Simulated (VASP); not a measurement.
# InSb in VASP: further runs

InSb is run at these levels: PBE+D3(BJ); tasks: single point.

Program: VASP 6.6.1. These are calculated values, not measurements. Logs are shortened: lines on timing, memory, paths and dates and some standing lists are left out, and cuts for length are marked.

## 1. The cell of the first run

The cell holds a slab with vacuum, 4 atoms: a = 4.645 Å, b = 4.645 Å, c = 19.049 Å, α = 90.00°, β = 90.00°, γ = 120.00°.

## 2. Single point, PBE+D3(BJ) (layers slid over each other)

The input, INCAR:

```
SYSTEM = InSb
PREC = Accurate ; ENCUT = 400
EDIFF = 1E-6 ; ISMEAR = 0
SIGMA = 0.05 ; LREAL = .False.
LASPH = .True. ; NELM = 120
ALGO = Normal ; ISIF = 2
LWAVE = .False. ; LCHARG = .False.
LDIPOL = .True. ; IDIPOL = 3
DIPOL = 0.5 0.5 0.382 ; GGA = PE
IVDW = 12 ; NBANDS = 26
GGA_COMPAT = .False. ; NELMDL = -8
```

The input, KPOINTS:

```
Automatic mesh
0
Gamma
  6 6 1
  0 0 0
```

The input, POSCAR:

```
InSb
1.0
    4.6453219063      0.0000000000      0.0000000000
   -2.3226609532      4.0229667796      0.0000000000
    0.0000000000      0.0000000000     19.0491162848
In Sb
2 2
Direct
    0.3333333333      0.6666666667      0.2768925374
    1.5555555556      0.7777777778      0.5275371379
    0.6666666667      0.3333333333      0.2362314310
    1.2222222222      1.1111111111      0.4868760316
```

Potentials or basis: VASP PAW PBE potentials, release 64 (In_d, Sb).

Started as:

```sh
cat potpaw_PBE.64/In_d/POTCAR potpaw_PBE.64/Sb/POTCAR > POTCAR
mpirun -np 1 vasp_std > vasp.out
```

OUTCAR:

```text
SYSTEM = InSb
   PREC = Accurate
   ENCUT = 400
   EDIFF = 1E-6
   ISMEAR = 0
   LREAL = .False.
   LASPH = .True.
   NELM = 120
   ISIF = 2
   GGA = PE
   IVDW = 12
   NELMDL = -8
 IVDW          = 12

 ion  position               nearest neighbor table
   1  0.333  0.667  0.277-   3 2.79   3 2.79   3 2.79
   2  0.556  0.778  0.528-   4 2.79   4 2.79   4 2.79
   3  0.667  0.333  0.236-   1 2.79   1 2.79   1 2.79
   4  0.222  0.111  0.487-   2 2.79   2 2.79   2 2.79

  LATTYP: Found a hexagonal cell.
 ALAT       =     4.6453219063
 C/A-ratio  =     4.1007096320

  Lattice vectors:

 A1 = (   4.6453219063,   0.0000000000,   0.0000000000)
 A2 = (  -2.3226609532,   4.0229667796,   0.0000000000)
 A3 = (   0.0000000000,   0.0000000000,  19.0491162848)

Analysis of symmetry for initial positions (statically):
=====================================================================
 Subroutine PRICEL returns:
 Original cell was already a primitive cell.

 Routine SETGRP: Setting up the symmetry group for a
 hexagonal supercell.

 Subroutine GETGRP returns: Found  2 space group operations
 (whereof  2 operations were pure point group operations)
 out of a pool of 24 trial point group operations.

The static configuration has the point symmetry C_1h.

Analysis of symmetry for dynamics (positions and initial velocities):
=====================================================================
 Subroutine PRICEL returns:
 Original cell was already a primitive cell.

 Routine SETGRP: Setting up the symmetry group for a
 hexagonal supercell.

 Subroutine GETGRP returns: Found  2 space group operations
 (whereof  2 operations were pure point group operations)
 out of a pool of 24 trial point group operations.

The dynamic configuration has the point symmetry C_1h.

 Subroutine INISYM returns: Found  2 space group operations
 (whereof  2 operations are pure point group operations),
 and found     1 'primitive' translations

----------------------------------------------------------------------------------------

                                     Primitive cell

  volume of cell :     355.9894

  direct lattice vectors                    reciprocal lattice vectors
     4.645321906  0.000000000  0.000000000     0.215270334  0.124286385  0.000000000
    -2.322660953  4.022966780  0.000000000     0.000000000  0.248572771  0.000000000
     0.000000000  0.000000000 19.049116285     0.000000000  0.000000000  0.052495874

  length of vectors
     4.645321906  4.645321906 19.049116285     0.248572771  0.248572771  0.052495874

  position of ions in fractional coordinates (direct lattice)
     0.333333333  0.666666667  0.276892537
     0.555555556  0.777777778  0.527537138
     0.666666667  0.333333333  0.236231431
     0.222222222  0.111111111  0.486876032

  ion indices of the primitive-cell ions
   primitive index   ion index
                 1           1
                 2           2
                 3           3
                 4           4

----------------------------------------------------------------------------------------

 KPOINTS: Automatic mesh

Automatic generation of k-mesh.
 Grid dimensions read from file:
 generate k-points for:    6    6    1

 Generating k-lattice:

  Cartesian coordinates                     Fractional coordinates (reciprocal lattice)
     0.035878389  0.020714398  0.000000000     0.166666667  0.000000000  0.000000000
     0.000000000  0.041428795  0.000000000     0.000000000  0.166666667  0.000000000
     0.000000000  0.000000000  0.052495874     0.000000000  0.000000000  1.000000000

  Length of vectors
     0.041428795  0.041428795  0.052495874

  Shift w.r.t. Gamma in fractional coordinates (k-lattice)
     0.000000000  0.000000000  0.000000000

 Subroutine IBZKPT returns following result:
 ===========================================

 Found     13 irreducible k-points:

 Following reciprocal coordinates:
            Coordinates               Weight
  0.000000  0.000000  0.000000      1.000000
  0.166667  0.000000  0.000000      2.000000
  0.000000  0.166667  0.000000      4.000000
  0.333333 -0.000000  0.000000      2.000000
  0.000000  0.333333  0.000000      4.000000
  0.500000  0.000000  0.000000      1.000000
  0.000000  0.500000  0.000000      2.000000
  0.166667  0.166667  0.000000      4.000000
 -0.166667  0.333333  0.000000      2.000000
  0.333333  0.166667  0.000000      4.000000
 -0.166667  0.500000  0.000000      4.000000
  0.500000  0.333333  0.000000      4.000000
  0.333333  0.333333  0.000000      2.000000
   k-points           NKPTS =     13   k-points in BZ     NKDIM =     13   number of bands    NBANDS=     26
   number of dos      NEDOS =    301   number of ions     NIONS =      4
   total plane-waves  NPLWV = 113400
   dimension x,y,z NGX =    30 NGY =   30 NGZ =  126
   dimension x,y,z NGXF=    60 NGYF=   60 NGZF=  252
   ions per type =               2   2
   NGX,Y,Z   is equivalent  to a cutoff of  10.74, 10.74, 11.00 a.u.
   NGXF,Y,Z  is equivalent  to a cutoff of  21.47, 21.47, 21.99 a.u.
 SYSTEM =  InSb
   PREC   = accura    normal or accurate (medium, high low for compatibility)
   ISTART =      0    job   : 0-new  1-cont  2-samecut
   ICHARG =      2    charge: 1-file 2-atom 10-const
   ISPIN  =      1    spin polarized calculation?
   LNONCOLLINEAR =      F non collinear calculations
   LSORBIT =      F    spin-orbit coupling
   LASPH  =      T    aspherical Exc in radial PAW
   ENCUT  =  400.0 eV  29.40 Ry    5.42 a.u.   7.58  7.58 31.06*2*pi/ulx,y,z
   NELM   =    120;   NELMIN=  2; NELMDL= -8     # of ELM steps
   EDIFF  = 0.1E-05   stopping-criterion for ELM
   LREAL  =      F    real-space projection
   EDIFFG = 0.1E-04   stopping-criterion for IOM
   NSW    =      0    number of steps for IOM
   IBRION =     -1    ionic relax: 0-MD 1-quasi-New 2-CG
   NFREE  =      0    steps in history (QN), initial steepest desc. (CG)
   ISIF   =      2    stress and relaxation
   ISYM   =      2    0-nonsym 1-usesym 2-fastsym
   POTIM  = 0.5000    time-step for ionic-motion
   TEBEG  =    0.0;   TEEND  =   0.0 temperature during run
   PSTRESS=    0.0 pullay stress
   NELECT =      36.0000    total number of electrons
   NUPDOWN=      -1.0000    fix difference up-down
   EMIN   =  10.00;   EMAX   =-10.00  energy-range for DOS
   EFERMI =   0.00;   METHOD = LEGACY
   ISMEAR =     0;   SIGMA  =   0.05  broadening in eV -4-tet -1-fermi 0-gaus
   EFERMI_NEDOS =   21; number of points for ismear=-14 and -15
   IALGO  =     38    algorithm
   IMIX   =      4    mixing-type and parameters
     AMIX     =   0.40;   BMIX     =  1.00
     AMIX_MAG =   1.60;   BMIX_MAG =  1.00
  volume/ion in A,a.u.               =      89.00       600.58
  Fermi-wavevector in a.u.,A,eV,Ry     =   0.762717  1.441326  7.915011  0.581737
  Thomas-Fermi vector in A             =   1.862240
   LORBIT       =      0    0 simple, 1 ext, 2 COOP (PROOUT), +10 PAW based schemes
   GGA     = PE    functional components
   LHFCALC =     F    Hartree Fock is set to
   AEXX    =    0.0000 exact exchange contribution
   IVDW    =    12    specifies the selected vdW correction
   LEPSILON=     F    determine dielectric tensor
   LRPA    =     F    only Hartree local field effects (RPA)
 non-spin polarized calculation
 Gauss-broadening in eV      SIGMA  =   0.05
  energy-cutoff  :      400.00
  volume of cell :      355.99
 maximum number of plane-waves:      6493
   NGX = 15   NGY = 15   NGZ = 63

 number of electron      36.0000015 magnetization

 dipolmoment           0.000000      0.000000     -0.128012 electrons x Angstroem

 Free energy of the ion-electron system (eV)
  ---------------------------------------------------
  ext. energy  EPLUGINS =         0.00000000
  ---------------------------------------------------
  free energy    TOTEN  =       -12.40837764 eV

  energy without entropy =      -12.40831834  energy(sigma->0) =      -12.40834799

 E-fermi :  -0.8110     XC(G=0):  -4.1903

 val. band max:       -0.9098080258   @ k =   0.0000   0.0000   0.0000
 cond. band min:      -0.7200571559   @ k =   0.0000   0.0000   0.0000
 fundamental gap:      0.1897508699
 Fermi energy:        -0.8110441309

 k-point     1 :       0.0000    0.0000    0.0000
  band No.  band energies     occupation
      1     -15.6964      2.00000
      2     -15.6329      2.00000
      3     -15.6328      2.00000
      4     -15.5590      2.00000
      5     -15.5580      2.00000
      6     -15.1363      2.00000
[... 18 lines left out ...]
     25       3.1816      0.00000
     26       3.2077      0.00000

 k-point     2 :       0.1667    0.0000    0.0000
  band No.  band energies     occupation
      1     -15.6919      2.00000
      2     -15.6388      2.00000
      3     -15.6319      2.00000
      4     -15.5607      2.00000
      5     -15.5532      2.00000
      6     -15.1317      2.00000
[... 18 lines left out ...]
     25       3.3544      0.00000
     26       3.4834      0.00000

 k-point     3 :       0.0000    0.1667    0.0000
  band No.  band energies     occupation
      1     -15.6917      2.00000
      2     -15.6387      2.00000
      3     -15.6319      2.00000
      4     -15.5615      2.00000
      5     -15.5525      2.00000
      6     -15.1316      2.00000
[... 18 lines left out ...]
     25       3.3781      0.00000
     26       3.4673      0.00000

 k-point     4 :       0.3333   -0.0000    0.0000
  band No.  band energies     occupation
      1     -15.6851      2.00000
      2     -15.6483      2.00000
      3     -15.6308      2.00000
      4     -15.5658      2.00000
      5     -15.5407      2.00000
      6     -15.1250      2.00000
[... 18 lines left out ...]
     25       4.4874      0.00000
     26       4.5189      0.00000

 k-point     5 :       0.0000    0.3333    0.0000
  band No.  band energies     occupation
      1     -15.6846      2.00000
      2     -15.6486      2.00000
      3     -15.6307      2.00000
      4     -15.5667      2.00000
      5     -15.5401      2.00000
      6     -15.1242      2.00000
[... 18 lines left out ...]
     25       4.5170      0.00000
     26       4.5619      0.00000

 k-point     6 :       0.5000    0.0000    0.0000
  band No.  band energies     occupation
      1     -15.6839      2.00000
      2     -15.6510      2.00000
      3     -15.6306      2.00000
      4     -15.5683      2.00000
      5     -15.5341      2.00000
      6     -15.1238      2.00000
[... 18 lines left out ...]
     25       4.7032      0.00000
     26       5.1780      0.00000

 k-point     7 :       0.0000    0.5000    0.0000
  band No.  band energies     occupation
      1     -15.6832      2.00000
      2     -15.6514      2.00000
      3     -15.6305      2.00000
      4     -15.5693      2.00000
      5     -15.5336      2.00000
      6     -15.1226      2.00000
[... 18 lines left out ...]
     25       4.8056      0.00000
     26       4.9900      0.00000

 k-point     8 :       0.1667    0.1667    0.0000
  band No.  band energies     occupation
      1     -15.6853      2.00000
      2     -15.6465      2.00000
      3     -15.6315      2.00000
      4     -15.5642      2.00000
      5     -15.5446      2.00000
      6     -15.1252      2.00000
[... 18 lines left out ...]
     25       3.6599      0.00000
     26       4.2099      0.00000

 k-point     9 :      -0.1667    0.3333    0.0000
  band No.  band energies     occupation
      1     -15.6851      2.00000
      2     -15.6465      2.00000
      3     -15.6315      2.00000
      4     -15.5649      2.00000
      5     -15.5441      2.00000
      6     -15.1247      2.00000
[... 18 lines left out ...]
     25       3.6871      0.00000
     26       4.0318      0.00000

 k-point    10 :       0.3333    0.1667    0.0000
  band No.  band energies     occupation
      1     -15.6801      2.00000
      2     -15.6523      2.00000
      3     -15.6320      2.00000
      4     -15.5669      2.00000
      5     -15.5366      2.00000
      6     -15.1199      2.00000
[... 18 lines left out ...]
     25       4.2267      0.00000
     26       4.8561      0.00000

 k-point    11 :      -0.1667    0.5000    0.0000
  band No.  band energies     occupation
      1     -15.6796      2.00000
      2     -15.6526      2.00000
      3     -15.6320      2.00000
      4     -15.5676      2.00000
      5     -15.5362      2.00000
      6     -15.1189      2.00000
[... 18 lines left out ...]
     25       4.3492      0.00000
     26       4.8350      0.00000

 k-point    12 :       0.5000    0.3333    0.0000
  band No.  band energies     occupation
      1     -15.6797      2.00000
      2     -15.6526      2.00000
      3     -15.6320      2.00000
      4     -15.5674      2.00000
      5     -15.5363      2.00000
      6     -15.1192      2.00000
[... 18 lines left out ...]
     25       4.2600      0.00000
     26       4.8626      0.00000

 k-point    13 :       0.3333    0.3333    0.0000
  band No.  band energies     occupation
      1     -15.6746      2.00000
      2     -15.6558      2.00000
      3     -15.6334      2.00000
      4     -15.5668      2.00000
      5     -15.5362      2.00000
      6     -15.1140      2.00000
[... 18 lines left out ...]
     25       4.4083      0.00000
     26       4.8098      0.00000

------------------------ aborting loop because EDIFF is reached ----------------------------------------

 vacuum level on the upper side and lower side of the slab       (xc-potential included)        -0.608         0.592

 Edisp (eV)   -0.75640

 E8    (eV) :    -0.3734

  FORCE on cell =-STRESS in cart. coord.  units (eV):
  Direction    XX          YY          ZZ          XY          YZ          ZX
  --------------------------------------------------------------------------------------
  -------------------------------------------------------------------------------------
  Total      -0.12817    -0.16619    -0.72162     0.03292    -0.02570    -0.04451
  in kB      -0.57685    -0.74794    -3.24776     0.14817    -0.11567    -0.20035
  external pressure =       -1.52 kB  Pullay stress =        0.00 kB

 VOLUME and BASIS-vectors are now :
 -----------------------------------------------------------------------------
  energy-cutoff  :      400.00
  volume of cell :      355.99
      direct lattice vectors                 reciprocal lattice vectors
     4.645321906  0.000000000  0.000000000     0.215270334  0.124286385  0.000000000
    -2.322660953  4.022966780  0.000000000     0.000000000  0.248572771  0.000000000
     0.000000000  0.000000000 19.049116285     0.000000000  0.000000000  0.052495874

 POSITION                                       TOTAL-FORCE (eV/Angst)
 -----------------------------------------------------------------------------------
     -0.00000      2.68198      5.27456        -0.018949     -0.010940      0.150874
      0.77422      3.12897     10.04912         0.020892      0.012062      0.004744
      2.32266      1.34099      4.50000         0.028904      0.016688      0.014881
      0.77422      0.44700      9.27456        -0.030847     -0.017809     -0.170499
 -----------------------------------------------------------------------------------
    total drift:                               -0.000124     -0.000073      0.001799

  FREE ENERGIE OF THE ION-ELECTRON SYSTEM (eV)
  ---------------------------------------------------
  free  energy   TOTEN  =       -13.1647770841 eV

  energy  without entropy=      -13.1647177876  energy(sigma->0) =      -13.16474744

 vacuum level on the upper side and lower side of the slab         2.896         4.153
```

Run time: 3.1 min. Hardware: 1 thread of Intel Xeon (Emerald Rapids), shared host; peak memory 0.36 GiB.

What came out:

```
Free energy                : -13.1648 eV
Largest force              : 0.174 eV/Å
Band gap on the k mesh     : 0.19 eV
Dispersion energy per atom : -0.189 eV
```

Forces in eV/Å, atoms in the order of the input:
```
In  -0.019 -0.011  0.151
In   0.021  0.012  0.005
Sb   0.029  0.017  0.015
Sb  -0.031 -0.018 -0.170
```

Caveat: the cell differs from its parent crystal (layers slid over each other); semilocal functionals underestimate gaps, and a narrow one can read as zero; spin-orbit coupling is left out, which moves the levels of the heavy elements.

## 3. Single point, PBE+D3(BJ) (layers slid over each other)

The input, INCAR:

```
SYSTEM = InSb
  PREC = Accurate
  ENCUT = 400
  EDIFF = 1E-6
  ISMEAR = 0
  SIGMA = 0.05
  LREAL = .False.
  LASPH = .True.
  NELM = 120
  ALGO = Normal
  ISIF = 2
  LWAVE = .False.
  LCHARG = .False.
  LDIPOL = .True.
  IDIPOL = 3
  DIPOL = 0.5 0.5 0.382
  GGA = PE
  IVDW = 12
  NBANDS = 26
  GGA_COMPAT = .False.
  NELMDL = -8
```

KPOINTS is that of step 2.

The input, POSCAR:

```
InSb
1.0
    4.6453219063      0.0000000000      0.0000000000
   -2.3226609532      4.0229667796      0.0000000000
    0.0000000000      0.0000000000     19.0491162848
In Sb
2 2
Direct
    0.3333333333      0.6666666667      0.2768925374
    1.1111111111      1.2222222222      0.5275371379
    0.6666666667      0.3333333333      0.2362314310
    0.7777777778      1.5555555556      0.4868760316
```

Potentials or basis: VASP PAW PBE potentials, release 64 (In_d, Sb).

Started as:

```sh
cat potpaw_PBE.64/In_d/POTCAR potpaw_PBE.64/Sb/POTCAR > POTCAR
mpirun -np 1 vasp_std > vasp.out
```

Run time: 3.9 min. Hardware: 1 thread of Intel Xeon (Emerald Rapids), shared host; peak memory 0.37 GiB.

The run converged. Its results:

```yaml
Free_energy: -13.1475 eV
Largest_force: 0.170 eV/Å
Band_gap_on_the_k_mesh: 0.22 eV (least direct gap 0.26 eV)
Dispersion_energy_per_atom: -0.189 eV
```

Forces on the atoms (eV/Å):
```
In   0.000  0.014  0.134
In   0.000 -0.024  0.034
Sb   0.000 -0.038 -0.005
Sb   0.000  0.048 -0.163
```

Levels at points of the mesh, in eV from the valence-band top:
```csv
k point,band 14,band 15,band 16,band 17,band 18,band 19,band 20,band 21,band 22,band 23
"(0.00, 0.00, 0.00)",-2.21,-0.55,-0.54,-0.04,-0.04,0.22,0.70,2.26,3.48,3.55
"(0.50, 0.00, 0.00)",-5.02,-1.71,-1.24,-1.14,-0.56,0.72,1.30,1.76,2.34,4.76
"(0.00, 0.50, 0.00)",-5.03,-1.71,-1.24,-1.20,-0.42,0.57,1.33,1.83,2.40,4.64
```

Caveat: the cell differs from its parent crystal (layers slid over each other); semilocal functionals underestimate gaps, and a narrow one can read as zero; spin-orbit coupling is left out, which moves the levels of the heavy elements.
